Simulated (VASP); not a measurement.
# Sn4H7 in VASP: single point with PBE

Aim: the single point of Sn4H7 with PBE.

Everything below comes from runs of VASP 6.6.1. Logs are shortened: lines on timing, memory, paths and dates and some standing lists are left out, and cuts for length are marked.

### 1 The cell of the first run

The cell holds a wire or tube with vacuum around it, 22 atoms: a = 15.000 Å, b = 16.800 Å, c = 11.592 Å, α = 90.00°, β = 90.00°, γ = 90.00°.

### 2 Single point, PBE

Contents of INCAR:

```
SYSTEM = Sn4H7
  ALGO = Normal
  EDIFF = 1E-6
  ENCUT = 520
  GGA = PE
  ISIF = 2
  ISMEAR = 0
  LASPH = .TRUE.
  LCHARG = .FALSE.
  LREAL = Auto
  LWAVE = .FALSE.
  NBANDS = 80
  NELM = 80
  PREC = Accurate
  SIGMA = 0.05
```

Contents of KPOINTS:

```
k-points
0
G
  1 1 5
  0 0 0
```

Contents of POSCAR:

```
Sn4H7
1.0
   15.0000000000      0.0000000000      0.0000000000
    0.0000000000     16.8000000000      0.0000000000
    0.0000000000      0.0000000000     11.5921081939
Sn H
8 14
Direct
    0.5862576388      0.5000000000      0.1683633279
    0.4137423612      0.5000000000      0.7483033388
    0.4133539037      0.5000000000      0.5044352127
    0.5866460963      0.5000000000      0.4122314540
    0.4975879113      0.6371825870      0.8368203034
    0.5024120887      0.3628174130      0.0798463632
    0.4975879113      0.3628174130      0.8368203034
    0.5024120887      0.6371825870      0.0798463632
    0.6957838571      0.5000000000      0.1200125004
    0.3042161429      0.5000000000      0.7966541663
    0.3563882867      0.5826190015      0.4542968907
    0.3563882867      0.4173809985      0.4542968907
    0.6436117133      0.4173809985      0.4623697760
    0.6436117133      0.5826190015      0.4623697760
    0.4448863277      0.7220130773      0.7865275541
    0.6056495120      0.6401665208      0.7849738191
    0.5551136723      0.2779869227      0.1301391125
    0.3943504880      0.3598334792      0.1316928476
    0.4448863277      0.2779869227      0.7865275541
    0.6056495120      0.3598334792      0.7849738191
    0.5551136723      0.7220130773      0.1301391125
    0.3943504880      0.6401665208      0.1316928476
```

Potentials or basis: VASP PAW PBE potentials, release 64 (Sn_d, H).

On the command line:

```
> cat potpaw_PBE.64/Sn_d/POTCAR potpaw_PBE.64/H/POTCAR > POTCAR
> mpirun -np 1 vasp_std > vasp.out
```

OUTCAR:

```text
SYSTEM = Sn4H7
   EDIFF = 1E-6
   ENCUT = 520
   GGA = PE
   ISIF = 2
   ISMEAR = 0
   LASPH = .TRUE.
   LREAL = Auto
   NELM = 80
   PREC = Accurate

 ion  position               nearest neighbor table
   1  0.586  0.500  0.168-   9 1.74   8 2.82   6 2.82   4 2.83
   2  0.414  0.500  0.748-  10 1.74   7 2.82   5 2.82   3 2.83
   3  0.413  0.500  0.504-  11 1.73  12 1.73   4 2.81   2 2.83
   4  0.587  0.500  0.412-  13 1.73  14 1.73   3 2.81   1 2.83
   5  0.498  0.637  0.837-  16 1.73  15 1.73   8 2.82   2 2.82
   6  0.502  0.363  0.080-  18 1.73  17 1.73   7 2.82   1 2.82
   7  0.498  0.363  0.837-  20 1.73  19 1.73   6 2.82   2 2.82
   8  0.502  0.637  0.080-  22 1.73  21 1.73   5 2.82   1 2.82
   9  0.696  0.500  0.120-   1 1.74
  10  0.304  0.500  0.797-   2 1.74
  11  0.356  0.583  0.454-   3 1.73
  12  0.356  0.417  0.454-   3 1.73
  13  0.644  0.417  0.462-   4 1.73
  14  0.644  0.583  0.462-   4 1.73
  15  0.445  0.722  0.787-   5 1.73
  16  0.606  0.640  0.785-   5 1.73
  17  0.555  0.278  0.130-   6 1.73
  18  0.394  0.360  0.132-   6 1.73
  19  0.445  0.278  0.787-   7 1.73
  20  0.606  0.360  0.785-   7 1.73
  21  0.555  0.722  0.130-   8 1.73
  22  0.394  0.640  0.132-   8 1.73

  LATTYP: Found a simple orthorhombic cell.
 ALAT       =    11.5921081939
 B/A-ratio  =     1.2939837818
 C/A-ratio  =     1.4492618356

  Lattice vectors:

 A1 = (   0.0000000000,   0.0000000000,  11.5921081939)
 A2 = (  15.0000000000,   0.0000000000,   0.0000000000)
 A3 = (   0.0000000000,  16.8000000000,   0.0000000000)

Analysis of symmetry for initial positions (statically):
=====================================================================
 Subroutine PRICEL returns:
 Original cell was already a primitive cell.

 Routine SETGRP: Setting up the symmetry group for a
 simple orthorhombic supercell.

 Subroutine GETGRP returns: Found  4 space group operations
 (whereof  2 operations were pure point group operations)
 out of a pool of  8 trial point group operations.

The static configuration has the point symmetry C_1h.
 The point group associated with its full space group is C_2h.

Analysis of symmetry for dynamics (positions and initial velocities):
=====================================================================
 Subroutine PRICEL returns:
 Original cell was already a primitive cell.

 Routine SETGRP: Setting up the symmetry group for a
 simple orthorhombic supercell.

 Subroutine GETGRP returns: Found  4 space group operations
 (whereof  2 operations were pure point group operations)
 out of a pool of  8 trial point group operations.

The dynamic configuration has the point symmetry C_1h.
 The point group associated with its full space group is C_2h.

 Subroutine INISYM returns: Found  4 space group operations
 (whereof  2 operations are pure point group operations),
 and found     1 'primitive' translations

----------------------------------------------------------------------------------------

                                     Primitive cell

  volume of cell :    2921.2113

  direct lattice vectors                    reciprocal lattice vectors
    15.000000000  0.000000000  0.000000000     0.066666667  0.000000000  0.000000000
     0.000000000 16.800000000  0.000000000     0.000000000  0.059523810  0.000000000
     0.000000000  0.000000000 11.592108194     0.000000000  0.000000000  0.086265585

  length of vectors
    15.000000000 16.800000000 11.592108194     0.066666667  0.059523810  0.086265585

  position of ions in fractional coordinates (direct lattice)
     0.586257639  0.500000000  0.168363328
     0.413742361  0.500000000  0.748303339
     0.413353904  0.500000000  0.504435213
     0.586646096  0.500000000  0.412231454
     0.497587911  0.637182587  0.836820303
     0.502412089  0.362817413  0.079846363
[... 14 lines left out ...]
     0.555113672  0.722013077  0.130139112
     0.394350488  0.640166521  0.131692848

  ion indices of the primitive-cell ions
   primitive index   ion index
                 1           1
                 2           2
                 3           3
                 4           4
                 5           5
                 6           6
[... 14 lines left out ...]
                21          21
                22          22

----------------------------------------------------------------------------------------

 KPOINTS: k-points

Automatic generation of k-mesh.
 Grid dimensions read from file:
 generate k-points for:    1    1    5

 Generating k-lattice:

  Cartesian coordinates                     Fractional coordinates (reciprocal lattice)
     0.066666667  0.000000000  0.000000000     1.000000000  0.000000000  0.000000000
     0.000000000  0.059523810  0.000000000     0.000000000  1.000000000  0.000000000
     0.000000000  0.000000000  0.017253117     0.000000000  0.000000000  0.200000000

  Length of vectors
     0.066666667  0.059523810  0.017253117

  Shift w.r.t. Gamma in fractional coordinates (k-lattice)
     0.000000000  0.000000000  0.000000000

 Subroutine IBZKPT returns following result:
 ===========================================

 Found      3 irreducible k-points:

 Following reciprocal coordinates:
            Coordinates               Weight
  0.000000  0.000000  0.000000      1.000000
  0.000000  0.000000  0.200000      2.000000
  0.000000  0.000000  0.400000      2.000000
   k-points           NKPTS =      3   k-points in BZ     NKDIM =      3   number of bands    NBANDS=     80
   number of dos      NEDOS =    301   number of ions     NIONS =     22
   total plane-waves  NPLWV = ******
   dimension x,y,z NGX =   112 NGY =  126 NGZ =   90
   dimension x,y,z NGXF=   224 NGYF=  252 NGZF=  180
   ions per type =               8  14
   NGX,Y,Z   is equivalent  to a cutoff of  12.41, 12.47, 12.91 a.u.
   NGXF,Y,Z  is equivalent  to a cutoff of  24.83, 24.94, 25.81 a.u.
 SYSTEM =  Sn4H7
   PREC   = accura    normal or accurate (medium, high low for compatibility)
   ISTART =      0    job   : 0-new  1-cont  2-samecut
   ICHARG =      2    charge: 1-file 2-atom 10-const
   ISPIN  =      1    spin polarized calculation?
   LNONCOLLINEAR =      F non collinear calculations
   LSORBIT =      F    spin-orbit coupling
   LASPH  =      T    aspherical Exc in radial PAW
   ENCUT  =  520.0 eV  38.22 Ry    6.18 a.u.  27.89 31.24 21.55*2*pi/ulx,y,z
   NELM   =     80;   NELMIN=  2; NELMDL= -5     # of ELM steps
   EDIFF  = 0.1E-05   stopping-criterion for ELM
   LREAL  =      T    real-space projection
   EDIFFG = 0.1E-04   stopping-criterion for IOM
   NSW    =      0    number of steps for IOM
   IBRION =     -1    ionic relax: 0-MD 1-quasi-New 2-CG
   NFREE  =      0    steps in history (QN), initial steepest desc. (CG)
   ISIF   =      2    stress and relaxation
   ISYM   =      2    0-nonsym 1-usesym 2-fastsym
   POTIM  = 0.5000    time-step for ionic-motion
   TEBEG  =    0.0;   TEEND  =   0.0 temperature during run
   PSTRESS=    0.0 pullay stress
   NELECT =     126.0000    total number of electrons
   NUPDOWN=      -1.0000    fix difference up-down
   EMIN   =  10.00;   EMAX   =-10.00  energy-range for DOS
   EFERMI =   0.00;   METHOD = LEGACY
   ISMEAR =     0;   SIGMA  =   0.05  broadening in eV -4-tet -1-fermi 0-gaus
   EFERMI_NEDOS =   21; number of points for ismear=-14 and -15
   IALGO  =     38    algorithm
   IMIX   =      4    mixing-type and parameters
     AMIX     =   0.40;   BMIX     =  1.00
     AMIX_MAG =   1.60;   BMIX_MAG =  1.00
  volume/ion in A,a.u.               =     132.78       896.06
  Fermi-wavevector in a.u.,A,eV,Ry     =   0.574131  1.084950  4.484833  0.329626
  Thomas-Fermi vector in A             =   1.615694
   LORBIT       =      0    0 simple, 1 ext, 2 COOP (PROOUT), +10 PAW based schemes
   GGA     = PE    functional components
   LHFCALC =     F    Hartree Fock is set to
   AEXX    =    0.0000 exact exchange contribution
   IVDW    =     0    specifies the selected vdW correction
   LEPSILON=     F    determine dielectric tensor
   LRPA    =     F    only Hartree local field effects (RPA)
 non-spin polarized calculation
 Gauss-broadening in eV      SIGMA  =   0.05
  energy-cutoff  :      520.00
  volume of cell :     2921.21
 maximum number of plane-waves:     78689
 NGX is ok and might be reduce to   112

 number of electron     125.9999978 magnetization

 Free energy of the ion-electron system (eV)
  ---------------------------------------------------
  ext. energy  EPLUGINS =         0.00000000
  ---------------------------------------------------
  free energy    TOTEN  =       -72.60646104 eV

  energy without entropy =      -72.60646104  energy(sigma->0) =      -72.60646104

 E-fermi :  -4.5196     XC(G=0):  -1.6786

 val. band max:       -4.7712648701   @ k =   0.0000   0.0000   0.0000
 cond. band min:      -1.7303808091   @ k =   0.0000   0.0000   0.0000
 fundamental gap:      3.0408840610
 Fermi energy:        -4.5196162648

 k-point     1 :       0.0000    0.0000    0.0000
  band No.  band energies     occupation
      1     -24.9654      2.00000
      2     -24.9565      2.00000
      3     -24.9503      2.00000
      4     -24.9335      2.00000
      5     -24.9207      2.00000
      6     -24.9027      2.00000
[... 67 lines left out ...]
     74       0.2488      0.00000
     75       0.2666      0.00000

 k-point     2 :       0.0000    0.0000    0.2000
  band No.  band energies     occupation
      1     -24.9654      2.00000
      2     -24.9569      2.00000
      3     -24.9508      2.00000
      4     -24.9335      2.00000
      5     -24.9184      2.00000
      6     -24.9038      2.00000
[... 67 lines left out ...]
     74       0.2791      0.00000
     75       0.2882      0.00000

 k-point     3 :       0.0000    0.0000    0.4000
  band No.  band energies     occupation
      1     -24.9654      2.00000
      2     -24.9576      2.00000
      3     -24.9511      2.00000
      4     -24.9335      2.00000
      5     -24.9152      2.00000
      6     -24.9049      2.00000
[... 67 lines left out ...]
     74       0.3341      0.00000
     75       0.4070      0.00000
 [bands above 75 left out]

------------------------ aborting loop because EDIFF is reached ----------------------------------------

  FORCE on cell =-STRESS in cart. coord.  units (eV):
  Direction    XX          YY          ZZ          XY          YZ          ZX
  --------------------------------------------------------------------------------------
  -------------------------------------------------------------------------------------
  Total       -0.5033251     -0.3671424     -0.2561432      0.0000000      0.0000000      0.0092402
  in kB       -0.2760553     -0.2013641     -0.1404852      0.0000000      0.0000000      0.0050679
  external PRESSURE =      -0.2059682 kB  Pullay stress =       0.0000000 kB

 VOLUME and BASIS-vectors are now :
 -----------------------------------------------------------------------------
  energy-cutoff  :      520.00
  volume of cell :     2921.21
      direct lattice vectors                 reciprocal lattice vectors
    15.000000000  0.000000000  0.000000000     0.066666667  0.000000000  0.000000000
     0.000000000 16.800000000  0.000000000     0.000000000  0.059523810  0.000000000
     0.000000000  0.000000000 11.592108194     0.000000000  0.000000000  0.086265585

 POSITION                                       TOTAL-FORCE (eV/Angst)
 -----------------------------------------------------------------------------------
      8.79386      8.40000      1.95169         0.009608      0.000000     -0.003876
      6.20614      8.40000      8.67441        -0.009608      0.000000      0.003876
      6.20031      8.40000      5.84747        -0.014815      0.000000     -0.017686
      8.79969      8.40000      4.77863         0.014815      0.000000      0.017686
      7.46382     10.70467      9.70051         0.010738      0.016117     -0.014281
      7.53618      6.09533      0.92559        -0.010738     -0.016117      0.014281
[... 14 lines left out ...]
      8.32671     12.12982      1.50859        -0.007718     -0.013782     -0.005057
      5.91526     10.75480      1.52660         0.016276      0.000170     -0.008476
 -----------------------------------------------------------------------------------
    total drift:                               -0.000000      0.000000     -0.000002

  FREE ENERGIE OF THE ION-ELECTRON SYSTEM (eV)
  ---------------------------------------------------
  free  energy   TOTEN  =       -72.6064610389 eV

  energy  without entropy=      -72.6064610389  energy(sigma->0) =      -72.60646104
```

It took 31 min on 1 thread of Intel Xeon Platinum 8488C (Sapphire Rapids), shared host; peak memory 2.1 GiB.

Results:

* Free energy: -72.6065 eV
* Largest force: 0.024 eV/Å
* Band gap on the k mesh: 3.04 eV

Forces in eV/Å, atoms in the order of the input:
```
Sn   0.010  0.000 -0.004
Sn  -0.010  0.000  0.004
Sn  -0.015  0.000 -0.018
Sn   0.015  0.000  0.018
Sn   0.011  0.016 -0.014
Sn  -0.011 -0.016  0.014
Sn   0.011 -0.016 -0.014
Sn  -0.011  0.016  0.014
H   -0.020  0.000  0.007
H    0.020  0.000 -0.007
H    0.010 -0.015  0.009
H    0.010  0.015  0.009
H   -0.010  0.015 -0.009
H   -0.010 -0.015 -0.009
H    0.008 -0.014  0.005
H   -0.016  0.000  0.008
H   -0.008  0.014 -0.005
H    0.016  0.000 -0.008
H    0.008  0.014  0.005
H   -0.016  0.000  0.008
H   -0.008 -0.014 -0.005
H    0.016  0.000 -0.008
```

Caveat: spin-orbit coupling is left out, which moves the levels of the heavy elements.
